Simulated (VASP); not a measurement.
# AlN in VASP: notebook

AlN is run at these levels: PBE; tasks: single point.

Everything below comes from runs of VASP 6.6.1. Logs are shortened: lines on timing, memory, paths and dates and some standing lists are left out, and cuts for length are marked.

### Step 1. The cell of the first run

The cell holds a slab with vacuum, 2 atoms: a = 3.183 Å, b = 3.183 Å, c = 28.000 Å, α = 90.00°, β = 90.00°, γ = 120.00°.

### Step 2. Single point, PBE

INCAR reads:

```
PREC = Accurate
ENCUT = 520
EDIFF = 1E-6
ISMEAR = 0
SIGMA = 0.02
LREAL = False
LASPH = True
NELM = 120
ALGO = Normal
ISIF = 2
LWAVE = False
LCHARG = False
LDIPOL = True
IDIPOL = 3
DIPOL = 0.5 0.5 0.500
GGA = PE
NBANDS = 11
GGA_COMPAT = False
NELMDL = -8
```

KPOINTS reads:

```
regular mesh
0
Gamma
  9 9 1
```

POSCAR reads:

```
AlN
1.0
    3.1830000000      0.0000000000      0.0000000000
   -1.5915000000      2.7565588602      0.0000000000
    0.0000000000      0.0000000000     28.0000000000
Al N
1 1
Direct
    0.3333333333      0.6666666667      0.5051071429
    0.6666666667      0.3333333333      0.4948928571
```

Potentials or basis: VASP PAW PBE potentials, release 64 (Al, N).

On the command line:

```
$ cat potpaw_PBE.64/Al/POTCAR potpaw_PBE.64/N/POTCAR > POTCAR
$ mpirun -np 1 vasp_std > vasp.out
```

OUTCAR:

```text
PREC = Accurate
   ENCUT = 520
   EDIFF = 1E-6
   ISMEAR = 0
   LREAL = False
   LASPH = True
   NELM = 120
   ISIF = 2
   GGA = PE
   NELMDL = -8

 ion  position               nearest neighbor table
   1  0.333  0.667  0.505-   2 1.86   2 1.86   2 1.86
   2  0.667  0.333  0.495-   1 1.86   1 1.86   1 1.86

  LATTYP: Found a hexagonal cell.
 ALAT       =     3.1830000000
 C/A-ratio  =     8.7967326422

  Lattice vectors:

 A1 = (   3.1830000000,   0.0000000000,   0.0000000000)
 A2 = (  -1.5915000000,   2.7565588602,   0.0000000000)
 A3 = (   0.0000000000,   0.0000000000,  28.0000000000)

Analysis of symmetry for initial positions (statically):
=====================================================================
 Subroutine PRICEL returns:
 Original cell was already a primitive cell.

 Routine SETGRP: Setting up the symmetry group for a
 hexagonal supercell.

 Subroutine GETGRP returns: Found  6 space group operations
 (whereof  6 operations were pure point group operations)
 out of a pool of 24 trial point group operations.

The static configuration has the point symmetry C_3v.

Analysis of symmetry for dynamics (positions and initial velocities):
=====================================================================
 Subroutine PRICEL returns:
 Original cell was already a primitive cell.

 Routine SETGRP: Setting up the symmetry group for a
 hexagonal supercell.

 Subroutine GETGRP returns: Found  6 space group operations
 (whereof  6 operations were pure point group operations)
 out of a pool of 24 trial point group operations.

The dynamic configuration has the point symmetry C_3v.

 Subroutine INISYM returns: Found  6 space group operations
 (whereof  6 operations are pure point group operations),
 and found     1 'primitive' translations

----------------------------------------------------------------------------------------

                                     Primitive cell

  volume of cell :     245.6756

  direct lattice vectors                    reciprocal lattice vectors
     3.183000000  0.000000000  0.000000000     0.314169023  0.181385570  0.000000000
    -1.591500000  2.756558860  0.000000000     0.000000000  0.362771140  0.000000000
     0.000000000  0.000000000 28.000000000     0.000000000  0.000000000  0.035714286

  length of vectors
     3.183000000  3.183000000 28.000000000     0.362771140  0.362771140  0.035714286

  position of ions in fractional coordinates (direct lattice)
     0.333333333  0.666666667  0.505107143
     0.666666667  0.333333333  0.494892857

  ion indices of the primitive-cell ions
   primitive index   ion index
                 1           1
                 2           2

----------------------------------------------------------------------------------------

 KPOINTS: regular mesh

Automatic generation of k-mesh.
 Grid dimensions read from file:
 generate k-points for:    9    9    1

 Generating k-lattice:

  Cartesian coordinates                     Fractional coordinates (reciprocal lattice)
     0.034907669  0.020153952  0.000000000     0.111111111  0.000000000  0.000000000
     0.000000000  0.040307904  0.000000000     0.000000000  0.111111111  0.000000000
     0.000000000  0.000000000  0.035714286     0.000000000  0.000000000  1.000000000

  Length of vectors
     0.040307904  0.040307904  0.035714286

  Shift w.r.t. Gamma in fractional coordinates (k-lattice)
     0.000000000  0.000000000  0.000000000

 Subroutine IBZKPT returns following result:
 ===========================================

 Found     12 irreducible k-points:

 Following reciprocal coordinates:
            Coordinates               Weight
  0.000000  0.000000  0.000000      1.000000
  0.111111  0.000000  0.000000      6.000000
  0.222222  0.000000  0.000000      6.000000
  0.333333  0.000000  0.000000      6.000000
  0.444444  0.000000  0.000000      6.000000
  0.111111  0.111111  0.000000      6.000000
  0.222222  0.111111  0.000000     12.000000
  0.333333  0.111111  0.000000     12.000000
  0.444444  0.111111  0.000000      6.000000
  0.222222  0.222222  0.000000      6.000000
  0.333333  0.222222  0.000000     12.000000
  0.333333  0.333333  0.000000      2.000000
   k-points           NKPTS =     12   k-points in BZ     NKDIM =     12   number of bands    NBANDS=     11
   number of dos      NEDOS =    301   number of ions     NIONS =      2
   total plane-waves  NPLWV = 120960
   dimension x,y,z NGX =    24 NGY =   24 NGZ =  210
   dimension x,y,z NGXF=    48 NGYF=   48 NGZF=  420
   ions per type =               1   1
   NGX,Y,Z   is equivalent  to a cutoff of  12.54, 12.54, 12.47 a.u.
   NGXF,Y,Z  is equivalent  to a cutoff of  25.07, 25.07, 24.94 a.u.
 SYSTEM =  unknown system
   PREC   = accura    normal or accurate (medium, high low for compatibility)
   ISTART =      0    job   : 0-new  1-cont  2-samecut
   ICHARG =      2    charge: 1-file 2-atom 10-const
   ISPIN  =      1    spin polarized calculation?
   LNONCOLLINEAR =      F non collinear calculations
   LSORBIT =      F    spin-orbit coupling
   LASPH  =      T    aspherical Exc in radial PAW
   ENCUT  =  520.0 eV  38.22 Ry    6.18 a.u.   5.92  5.92 52.06*2*pi/ulx,y,z
   NELM   =    120;   NELMIN=  2; NELMDL= -8     # of ELM steps
   EDIFF  = 0.1E-05   stopping-criterion for ELM
   LREAL  =      F    real-space projection
   EDIFFG = 0.1E-04   stopping-criterion for IOM
   NSW    =      0    number of steps for IOM
   IBRION =     -1    ionic relax: 0-MD 1-quasi-New 2-CG
   NFREE  =      0    steps in history (QN), initial steepest desc. (CG)
   ISIF   =      2    stress and relaxation
   ISYM   =      2    0-nonsym 1-usesym 2-fastsym
   POTIM  = 0.5000    time-step for ionic-motion
   TEBEG  =    0.0;   TEEND  =   0.0 temperature during run
   PSTRESS=    0.0 pullay stress
   NELECT =       8.0000    total number of electrons
   NUPDOWN=      -1.0000    fix difference up-down
   EMIN   =  10.00;   EMAX   =-10.00  energy-range for DOS
   EFERMI =   0.00;   METHOD = LEGACY
   ISMEAR =     0;   SIGMA  =   0.02  broadening in eV -4-tet -1-fermi 0-gaus
   EFERMI_NEDOS =   21; number of points for ismear=-14 and -15
   IALGO  =     38    algorithm
   IMIX   =      4    mixing-type and parameters
     AMIX     =   0.40;   BMIX     =  1.00
     AMIX_MAG =   1.60;   BMIX_MAG =  1.00
  volume/ion in A,a.u.               =     122.84       828.95
  Fermi-wavevector in a.u.,A,eV,Ry     =   0.522778  0.987908  3.718433  0.273297
  Thomas-Fermi vector in A             =   1.541745
   LORBIT       =      0    0 simple, 1 ext, 2 COOP (PROOUT), +10 PAW based schemes
   GGA     = PE    functional components
   LHFCALC =     F    Hartree Fock is set to
   AEXX    =    0.0000 exact exchange contribution
   IVDW    =     0    specifies the selected vdW correction
   LEPSILON=     F    determine dielectric tensor
   LRPA    =     F    only Hartree local field effects (RPA)
 non-spin polarized calculation
 Gauss-broadening in eV      SIGMA  =   0.02
  energy-cutoff  :      520.00
  volume of cell :      245.68
 maximum number of plane-waves:      6650
 NGX is ok and might be reduce to    24
   NGX = 11   NGY = 11   NGZ =105

 number of electron       8.0000001 magnetization

 dipolmoment           0.000000      0.000000     -0.091037 electrons x Angstroem

 Free energy of the ion-electron system (eV)
  ---------------------------------------------------
  ext. energy  EPLUGINS =         0.00000000
  ---------------------------------------------------
  free energy    TOTEN  =       -13.58469287 eV

  energy without entropy =      -13.58469287  energy(sigma->0) =      -13.58469287

 E-fermi :  -4.3495     XC(G=0):  -1.5171

 val. band max:       -4.4524549072   @ k =   0.3333   0.3333   0.0000
 cond. band min:      -2.1747355478   @ k =   0.0000   0.0000   0.0000
 fundamental gap:      2.2777193594
 Fermi energy:        -4.3495352909

 k-point     1 :       0.0000    0.0000    0.0000
  band No.  band energies     occupation
      1     -17.9133      2.00000
      2      -6.7484      2.00000
      3      -5.0318      2.00000
      4      -5.0318      2.00000
      5      -2.1747      0.00000
      6       0.0079      0.00000
      7       0.4557      0.00000
      8       1.1938      0.00000
      9       1.6757      0.00000
     10       2.2923      0.00000
     11       2.3345      0.00000

 k-point     2 :       0.1111    0.0000    0.0000
  band No.  band energies     occupation
      1     -17.7915      2.00000
      2      -6.6067      2.00000
      3      -5.6596      2.00000
      4      -5.1317      2.00000
      5      -1.8128      0.00000
      6       0.2888      0.00000
      7       0.7271      0.00000
      8       1.4386      0.00000
      9       1.8865      0.00000
     10       2.5272      0.00000
     11       2.5992      0.00000

 k-point     3 :       0.2222    0.0000    0.0000
  band No.  band energies     occupation
      1     -17.4582      2.00000
      2      -7.0428      2.00000
      3      -6.0339      2.00000
      4      -5.3693      2.00000
      5      -1.1375      0.00000
      6       1.0501      0.00000
      7       1.4871      0.00000
      8       2.0292      0.00000
      9       2.4896      0.00000
     10       3.1499      0.00000
     11       3.3312      0.00000

 k-point     4 :       0.3333    0.0000    0.0000
  band No.  band energies     occupation
      1     -17.0228      2.00000
      2      -8.2349      2.00000
      3      -5.6166      2.00000
      4      -5.4004      2.00000
      5      -0.4835      0.00000
      6       1.9595      0.00000
      7       2.2324      0.00000
      8       2.6930      0.00000
      9       3.4934      0.00000
     10       3.6798      0.00000
     11       4.2801      0.00000

 k-point     5 :       0.4444    0.0000    0.0000
  band No.  band energies     occupation
      1     -16.6926      2.00000
      2      -8.9889      2.00000
      3      -5.7671      2.00000
      4      -4.8368      2.00000
      5      -0.1711      0.00000
      6       1.3351      0.00000
      7       3.5772      0.00000
      8       4.1856      0.00000
      9       4.4240      0.00000
     10       4.8967      0.00000
     11       5.5624      0.00000

 k-point     6 :       0.1111    0.1111    0.0000
  band No.  band energies     occupation
      1     -17.5635      2.00000
      2      -6.6903      2.00000
      3      -6.1275      2.00000
      4      -5.3792      2.00000
      5      -1.3154      0.00000
      6       0.8085      0.00000
      7       1.2477      0.00000
      8       1.8751      0.00000
      9       2.2921      0.00000
     10       2.9511      0.00000
     11       3.1342      0.00000

 k-point     7 :       0.2222    0.1111    0.0000
  band No.  band energies     occupation
      1     -17.1751      2.00000
      2      -7.7125      2.00000
      3      -5.7854      2.00000
      4      -5.6319      2.00000
      5      -0.6500      0.00000
      6       1.7787      0.00000
      7       2.2167      0.00000
      8       2.3824      0.00000
      9       3.1275      0.00000
     10       3.6962      0.00000
     11       3.8992      0.00000

 k-point     8 :       0.3333    0.1111    0.0000
  band No.  band energies     occupation
      1     -16.7804      2.00000
      2      -8.6109      2.00000
      3      -6.1102      2.00000
      4      -4.9983      2.00000
      5      -0.1500      0.00000
      6       2.0106      0.00000
      7       3.1044      0.00000
      8       3.5807      0.00000
      9       3.9620      0.00000
     10       4.4514      0.00000
     11       5.1350      0.00000

 k-point     9 :       0.4444    0.1111    0.0000
  band No.  band energies     occupation
      1     -16.6059      2.00000
      2      -8.9677      2.00000
      3      -6.2314      2.00000
      4      -4.6833      2.00000
      5      -0.0296      0.00000
      6       1.6655      0.00000
      7       4.0886      0.00000
      8       4.6300      0.00000
      9       5.1831      0.00000
     10       5.3801      0.00000
     11       5.6240      0.00000

 k-point    10 :       0.2222    0.2222    0.0000
  band No.  band energies     occupation
      1     -16.8176      2.00000
      2      -8.2700      2.00000
      3      -6.5238      2.00000
      4      -5.0671      2.00000
      5      -0.1133      0.00000
      6       2.7797      0.00000
      7       3.0600      0.00000
      8       3.3234      0.00000
      9       3.5165      0.00000
     10       4.2909      0.00000
     11       4.9034      0.00000

 k-point    11 :       0.3333    0.2222    0.0000
  band No.  band energies     occupation
      1     -16.5581      2.00000
      2      -8.5707      2.00000
      3      -7.0733      2.00000
      4      -4.6123      2.00000
      5       0.2154      0.00000
      6       2.4898      0.00000
      7       3.8693      0.00000
      8       4.5847      0.00000
      9       5.0231      0.00000
     10       5.4506      0.00000
     11       5.6643      0.00000

 k-point    12 :       0.3333    0.3333    0.0000
  band No.  band energies     occupation
      1     -16.4681      2.00000
      2      -8.1892      2.00000
      3      -7.8335      2.00000
      4      -4.4525      2.00000
      5       0.4658      0.00000
      6       2.4380      0.00000
      7       4.3146      0.00000
      8       4.7991      0.00000
      9       5.7140      0.00000
     10       6.4837      0.00000
     11       6.4856      0.00000

------------------------ aborting loop because EDIFF is reached ----------------------------------------

 vacuum level on the upper side and lower side of the slab       (xc-potential included)        -0.932         0.911

  FORCE on cell =-STRESS in cart. coord.  units (eV):
  Direction    XX          YY          ZZ          XY          YZ          ZX
  --------------------------------------------------------------------------------------
  -------------------------------------------------------------------------------------
  Total       -2.1230039     -2.1230039     -0.5053453      0.0000000     -0.0000000      0.0000000
  in kB      -13.8452066    -13.8452066     -3.2956178      0.0000000     -0.0000000      0.0000000
  external PRESSURE =     -10.3286770 kB  Pullay stress =       0.0000000 kB

 VOLUME and BASIS-vectors are now :
 -----------------------------------------------------------------------------
  energy-cutoff  :      520.00
  volume of cell :      245.68
      direct lattice vectors                 reciprocal lattice vectors
     3.183000000  0.000000000  0.000000000     0.314169023  0.181385570  0.000000000
    -1.591500000  2.756558860  0.000000000     0.000000000  0.362771140  0.000000000
     0.000000000  0.000000000 28.000000000     0.000000000  0.000000000  0.035714286

 POSITION                                       TOTAL-FORCE (eV/Angst)
 -----------------------------------------------------------------------------------
     -0.00000      1.83771     14.14300         0.000000      0.000000     -1.738433
      1.59150      0.91885     13.85700        -0.000000      0.000000      1.738433
 -----------------------------------------------------------------------------------
    total drift:                               -0.000000      0.000000      0.000064

  FREE ENERGIE OF THE ION-ELECTRON SYSTEM (eV)
  ---------------------------------------------------
  free  energy   TOTEN  =       -13.5846928692 eV

  energy  without entropy=      -13.5846928692  energy(sigma->0) =      -13.58469287

 vacuum level on the upper side and lower side of the slab         0.044         1.925
```

It took 36 s on 1 thread of Intel Xeon 8481C, shared host; peak memory 0.35 GiB.

What came out:

```yaml
Free_energy: -13.5847 eV
Largest_force: 1.738 eV/Å
Band_gap_on_the_k_mesh: 2.28 eV (least direct gap 2.86 eV)
```

Forces on the atoms (eV/Å):
```
Al   0.000  0.000 -1.738
N    0.000  0.000  1.738
```

### Step 3. Single point, PBE

This run uses another cell than the first one.

INCAR reads:

```
SYSTEM = AlN
PREC = Accurate ; ENCUT = 520
EDIFF = 1E-6 ; ISMEAR = 0
SIGMA = 0.02 ; LREAL = .FALSE.
LASPH = .TRUE. ; NELM = 120
ALGO = Normal ; ISIF = 2
LWAVE = .FALSE. ; LCHARG = .TRUE.
LDIPOL = .TRUE. ; IDIPOL = 3
DIPOL = 0.5 0.5 0.500 ; GGA = PE
LELF = .TRUE. ; LVHAR = .TRUE.
LVACPOTAV = .TRUE. ; NBANDS = 11
GGA_COMPAT = .FALSE. ; NELMDL = -8
```

KPOINTS reads:

```
Automatic mesh
0
G
  9 9 1
  0 0 0
```

POSCAR reads:

```
AlN
1.0
    3.2830000000      0.0000000000      0.0000000000
   -1.6415000000      2.8431614006      0.0000000000
    0.0000000000      0.0000000000     28.0000000000
Al N
1 1
Direct
    0.3333333333      0.6666666667      0.5153035714
    0.6666666667      0.3333333333      0.4846964286
```

Potentials or basis: VASP PAW PBE potentials, release 64 (Al, N).

On the command line:

```
$ cat potpaw_PBE.64/Al/POTCAR potpaw_PBE.64/N/POTCAR > POTCAR
$ mpirun -np 1 vasp_std > vasp.out
```

It took 44 s on 1 thread of Intel Xeon 8481C, shared host; peak memory 0.34 GiB.

It converged, with:

- Free energy: -11.3640 eV
- Largest force: 5.226 eV/Å
- Band gap on the k mesh: 0.61 eV

Forces in eV/Å, atoms in the order of the input:
```
Al   0.000  0.000 -5.226
N    0.000  0.000  5.226
```

Levels at points of the mesh, in eV from the valence-band top:
| k point | band 2 | band 3 | band 4 | band 5 | band 6 | band 7 |
| --- | --- | --- | --- | --- | --- | --- |
| (0.00, 0.00, 0.00) | -3.73 | 0.00 | 0.00 | 0.61 | 3.17 | 3.73 |

Caveat: semilocal functionals underestimate gaps, and a narrow one can read as zero.
